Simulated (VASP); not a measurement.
Here is a VASP 6.6.1 calculation.

File INCAR:

```
PREC = Accurate
ENCUT = 600
EDIFF = 1E-7
ISMEAR = 0
SIGMA = 0.1
LREAL = False
LASPH = True
NELM = 200
ALGO = Normal
ISIF = 3
LWAVE = False
LCHARG = False
GGA = PE
IBRION = 2
NSW = 100
EDIFFG = -0.01
GGA_COMPAT = False
NELMIN = 4
LMAXMIX = 6
```

Contents of KPOINTS:

```
regular mesh
0
Gamma
  12 12 8
```

File POSCAR:

```
NdBeF2
1.0
    4.5414361454      0.0000000000      0.0000000000
   -2.2707180727      3.9329990715      0.0000000000
    0.0000000000      0.0000000000      7.1969079139
Nd Be F
1 1 2
Direct
    0.3333333333      0.6666666667      0.0000000000
    0.6666666667      0.3333333333      0.0000000000
    0.6666666667      0.3333333333      0.2131511811
    0.6666666667      0.3333333333      0.7868488189
```

Potentials or basis: VASP PAW PBE potentials, release 64 (Nd_3, Be, F), 4f in core.

Run with:

```console
$ cat potpaw_PBE.64/Nd_3/POTCAR potpaw_PBE.64/Be/POTCAR potpaw_PBE.64/F/POTCAR > POTCAR
$ mpirun -np 1 vasp_std > vasp.out
```

Q: Estimate the space group after relaxing (to 0.1 Å).

A: P-6m2 (No. 187).

Q: Estimate the relaxed volume.

A: 29.01 Å³/atom.

Q: What does it give for the relaxed cell?

A: a = 4.519 Å, b = 4.519 Å, c = 6.560 Å, α = 90.00°, β = 90.00°, γ = 120.00°.

Forces in eV/Å, atoms in the order of the input:
```
Nd   0.000  0.000  0.000
Be   0.000  0.000  0.000
F    0.000  0.000  0.003
F    0.000  0.000 -0.003
```

Caveat: spin-orbit coupling is left out, which moves the levels of the heavy elements; the 4f electrons are frozen in the core, so they carry no moment and show no levels; an odd number of electrons without spin polarisation forces a metal; a magnetic or distorted state may lie lower; the run has no spin polarisation. Spin polarisation is off, so any magnetic state and its effect on volume and gap are missing.

Run time: the PBE cell relaxation behind this (4 atoms in its input) took 33 min of wall time on one MPI rank of Intel Xeon 6975P-C (Granite Rapids). The host was shared with other jobs.
